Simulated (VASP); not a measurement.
# Te4MoW (an interface model) in VASP: single point with PBEsol+D3(BJ)

Aim: the single point of Te4MoW (an interface model) with PBEsol+D3(BJ).

Program: VASP 6.6.1. These are calculated values, not measurements. Logs are shortened: lines on timing, memory, paths and dates and some standing lists are left out, and cuts for length are marked.

## (1) The cell of the first run

The cell holds layers of an interface, 6 atoms: a = 3.450 Å, b = 3.450 Å, c = 25.460 Å, α = 90.00°, β = 90.00°, γ = 120.00°.

## (2) Single point, PBEsol+D3(BJ)

File INCAR:

```
SYSTEM = Te4MoW
PREC     = Accurate       ! precision mode
ENCUT    = 400            ! plane-wave cutoff, eV
EDIFF    = 1E-6           ! SCF threshold, eV
ISMEAR   = 0              ! smearing method
SIGMA    = 0.04           ! smearing width, eV
LREAL    = .FALSE.        ! projectors in reciprocal space
LASPH    = .TRUE.         ! aspherical terms in the spheres
NELM     = 120            ! most SCF steps
ALGO     = Normal         ! electronic algorithm
ISIF     = 2              ! what is computed and relaxed
LWAVE    = .FALSE.        ! write WAVECAR
LCHARG   = .TRUE.         ! write CHGCAR
LDIPOL   = .TRUE.       
IDIPOL   = 3            
DIPOL    = 0.5 0.5 0.500
GGA      = PS             ! functional
IVDW     = 12             ! dispersion correction
LELF     = .TRUE.         ! ELF
LVHAR    = .TRUE.       
LVACPOTAV= .TRUE.       
NBANDS   = 35             ! bands
GGA_COMPAT= .FALSE.      
NELMDL   = -8
```

File KPOINTS:

```
regular mesh
0
G
  12 12 1
  0 0 0
```

File POSCAR:

```
Te4MoW
1.0
    3.4500125046      0.0000000000      0.0000000000
   -1.7250062523      2.9877984723      0.0000000000
    0.0000000000      0.0000000000     25.4600000000
Te Mo W
4 1 1
Direct
    0.6666666667      0.3333333333      0.2976291378
    0.6666666667      0.3333333333      0.4399146431
    0.3333333333      0.6666666667      0.5592186424
    0.3333333333      0.6666666667      0.7024271019
    0.3333333333      0.6666666667      0.3687229335
    0.6666666667      0.3333333333      0.6309092224
```

Potentials or basis: VASP PAW PBE potentials, release 64 (Te, Mo_sv, W_sv).

Command:

```console
cat potpaw_PBE.64/Te/POTCAR potpaw_PBE.64/Mo_sv/POTCAR potpaw_PBE.64/W_sv/POTCAR > POTCAR
mpirun -np 1 vasp_std > vasp.out
```

OUTCAR:

```text
SYSTEM = Te4MoW
   PREC = Accurate
   ENCUT = 400
   EDIFF = 1E-6
   ISMEAR = 0
   LREAL = .FALSE.
   LASPH = .TRUE.
   NELM = 120
   ISIF = 2
   GGA = PS
   IVDW = 12
   NELMDL = -8
 IVDW          = 12

 ion  position               nearest neighbor table
   1  0.667  0.333  0.298-   5 2.69   5 2.69   5 2.69   2 3.62
   2  0.667  0.333  0.440-   5 2.69   5 2.69   5 2.69   1 3.62   3 3.63   3 3.63   3 3.63
   3  0.333  0.667  0.559-   6 2.70   6 2.70   6 2.70   2 3.63   2 3.63   2 3.63   4 3.65
   4  0.333  0.667  0.702-   6 2.70   6 2.70   6 2.70   3 3.65
   5  0.333  0.667  0.369-   1 2.69   1 2.69   1 2.69   2 2.69   2 2.69   2 2.69
   6  0.667  0.333  0.631-   4 2.70   4 2.70   4 2.70   3 2.70   3 2.70   3 2.70

  LATTYP: Found a hexagonal cell.
 ALAT       =     3.4500125046
 C/A-ratio  =     7.3796833971

  Lattice vectors:

 A1 = (   3.4500125046,   0.0000000000,   0.0000000000)
 A2 = (  -1.7250062523,   2.9877984723,   0.0000000000)
 A3 = (   0.0000000000,   0.0000000000,  25.4600000000)

Analysis of symmetry for initial positions (statically):
=====================================================================
 Subroutine PRICEL returns:
 Original cell was already a primitive cell.

 Routine SETGRP: Setting up the symmetry group for a
 hexagonal supercell.

 Subroutine GETGRP returns: Found  6 space group operations
 (whereof  6 operations were pure point group operations)
 out of a pool of 24 trial point group operations.

The static configuration has the point symmetry C_3v.

Analysis of symmetry for dynamics (positions and initial velocities):
=====================================================================
 Subroutine PRICEL returns:
 Original cell was already a primitive cell.

 Routine SETGRP: Setting up the symmetry group for a
 hexagonal supercell.

 Subroutine GETGRP returns: Found  6 space group operations
 (whereof  6 operations were pure point group operations)
 out of a pool of 24 trial point group operations.

The dynamic configuration has the point symmetry C_3v.

 Subroutine INISYM returns: Found  6 space group operations
 (whereof  6 operations are pure point group operations),
 and found     1 'primitive' translations

----------------------------------------------------------------------------------------

                                     Primitive cell

  volume of cell :     262.4402

  direct lattice vectors                    reciprocal lattice vectors
     3.450012505  0.000000000  0.000000000     0.289854022  0.167347298  0.000000000
[... 98 lines left out ...]
   PSTRESS=    0.0 pullay stress
   NELECT =      52.0000    total number of electrons
   NUPDOWN=      -1.0000    fix difference up-down
   EMIN   =  10.00;   EMAX   =-10.00  energy-range for DOS
   EFERMI =   0.00;   METHOD = LEGACY
   ISMEAR =     0;   SIGMA  =   0.04  broadening in eV -4-tet -1-fermi 0-gaus
   EFERMI_NEDOS =   21; number of points for ismear=-14 and -15
   IALGO  =     38    algorithm
   IMIX   =      4    mixing-type and parameters
     AMIX     =   0.40;   BMIX     =  1.00
     AMIX_MAG =   1.60;   BMIX_MAG =  1.00
  volume/ion in A,a.u.               =      43.74       295.17
  Fermi-wavevector in a.u.,A,eV,Ry     =   0.954405  1.803563 12.393384  0.910888
  Thomas-Fermi vector in A             =   2.083148
   LORBIT       =      0    0 simple, 1 ext, 2 COOP (PROOUT), +10 PAW based schemes
   GGA     = PS    functional components
   LHFCALC =     F    Hartree Fock is set to
   AEXX    =    0.0000 exact exchange contribution
   IVDW    =    12    specifies the selected vdW correction
   LEPSILON=     F    determine dielectric tensor
   LRPA    =     F    only Hartree local field effects (RPA)
 non-spin polarized calculation
 Gauss-broadening in eV      SIGMA  =   0.04
  energy-cutoff  :      400.00
  volume of cell :      262.44
 maximum number of plane-waves:      4804
 NGX is ok and might be reduce to    24
   NGX = 11   NGY = 11   NGZ = 83

 dipolmoment           0.000000      0.000000      0.004751 electrons x Angstroem

 number of electron      52.0000005 magnetization

 dipolmoment           0.000000      0.000000     -0.003578 electrons x Angstroem

 Free energy of the ion-electron system (eV)
  ---------------------------------------------------
  ext. energy  EPLUGINS =         0.00000000
  ---------------------------------------------------
  free energy    TOTEN  =       -40.66921776 eV

  energy without entropy =      -40.66921776  energy(sigma->0) =      -40.66921776

 E-fermi :   2.9963     XC(G=0):  -6.2993

 val. band max:        2.6660461611   @ k =   0.0000   0.0000   0.0000
 cond. band min:       3.4436363305   @ k =   0.2500   0.1667   0.0000
 fundamental gap:      0.7775901694
 Fermi energy:         2.9962928367

 k-point     1 :       0.0000    0.0000    0.0000
  band No.  band energies     occupation
      1     -71.3168      2.00000
      2     -58.1503      2.00000
      3     -35.5905      2.00000
      4     -35.4795      2.00000
      5     -35.4795      2.00000
      6     -32.3924      2.00000
[... 711 lines left out ...]
     34       7.0303      0.00000
     35       7.1759      0.00000

------------------------ aborting loop because EDIFF is reached ----------------------------------------

 Edisp (eV)   -2.76612

 E8    (eV) :    -1.9422

  FORCE on cell =-STRESS in cart. coord.  units (eV):
  Direction    XX          YY          ZZ          XY          YZ          ZX
  --------------------------------------------------------------------------------------
  -------------------------------------------------------------------------------------
  Total      -0.37296    -0.37296     0.08985     0.00000     0.00000     0.00000
  in kB      -2.27690    -2.27690     0.54854     0.00000     0.00000     0.00000
  external pressure =       -1.34 kB  Pullay stress =        0.00 kB

 VOLUME and BASIS-vectors are now :
 -----------------------------------------------------------------------------
  energy-cutoff  :      400.00
  volume of cell :      262.44
      direct lattice vectors                 reciprocal lattice vectors
     3.450012505  0.000000000  0.000000000     0.289854022  0.167347298  0.000000000
    -1.725006252  2.987798472  0.000000000     0.000000000  0.334694595  0.000000000
     0.000000000  0.000000000 25.460000000     0.000000000  0.000000000  0.039277298

 POSITION                                       TOTAL-FORCE (eV/Angst)
 -----------------------------------------------------------------------------------
      1.72501      0.99593      7.57764         0.000000      0.000000     -0.031262
      1.72501      0.99593     11.20023        -0.000000      0.000000      0.032996
     -0.00000      1.99187     14.23771        -0.000000      0.000000     -0.039371
     -0.00000      1.99187     17.88379        -0.000000      0.000000      0.038326
     -0.00000      1.99187      9.38769         0.000000     -0.000000      0.000945
      1.72501      0.99593     16.06295        -0.000000      0.000000     -0.001633
 -----------------------------------------------------------------------------------
    total drift:                                0.000000      0.000000      0.000695

  FREE ENERGIE OF THE ION-ELECTRON SYSTEM (eV)
  ---------------------------------------------------
  free  energy   TOTEN  =       -43.4353341448 eV

  energy  without entropy=      -43.4353341448  energy(sigma->0) =      -43.43533414

 vacuum level on the upper side and lower side of the slab         7.185         7.248
```

OSZICAR:

```text
N       E                     dE             d eps       ncg     rms          rms(c)
DAV:   1     0.362777554214E+03    0.36278E+03   -0.23506E+04  1594   0.102E+03
DAV:   2    -0.181851419085E+02   -0.38096E+03   -0.37029E+03  1679   0.275E+02
DAV:   3    -0.412830334630E+02   -0.23098E+02   -0.22752E+02  1668   0.636E+01
[... 21 lines left out ...]
DAV:  25    -0.406691984063E+02   -0.24453E-04   -0.43957E-07  1046   0.185E-03    0.215E-03
DAV:  26    -0.406692086661E+02   -0.10260E-04   -0.41668E-07  1106   0.125E-03    0.240E-03
DAV:  27    -0.406692129645E+02   -0.42984E-05   -0.94725E-08   941   0.628E-04    0.165E-03
DAV:  28    -0.406692172943E+02   -0.43298E-05   -0.22721E-07   997   0.792E-04    0.345E-04
DAV:  29    -0.406692177614E+02   -0.46708E-06   -0.19428E-08   826   0.362E-04
   1 F= -.43435334E+02 E0= -.43435334E+02  d E =-.390613E-33
```

Wall time 4.3 min (1 thread of Intel Xeon 8481C, shared host); peak memory 0.36 GiB.

Results:

* Free energy: -43.4353 eV
* Largest force: 0.039 eV/Å
* Band gap on the k mesh: 0.78 eV (least direct gap 1.16 eV)
* Dispersion energy per atom: -0.461 eV

Forces in eV/Å, atoms in the order of the input:
```
Te   0.000  0.000 -0.031
Te   0.000  0.000  0.033
Te   0.000  0.000 -0.039
Te   0.000  0.000  0.038
Mo   0.000  0.000  0.001
W    0.000  0.000 -0.002
```

Caveat: the PAW data sets were made with another functional, which shifts forces and pressure a little; spin-orbit coupling is left out, which moves the levels of the heavy elements.
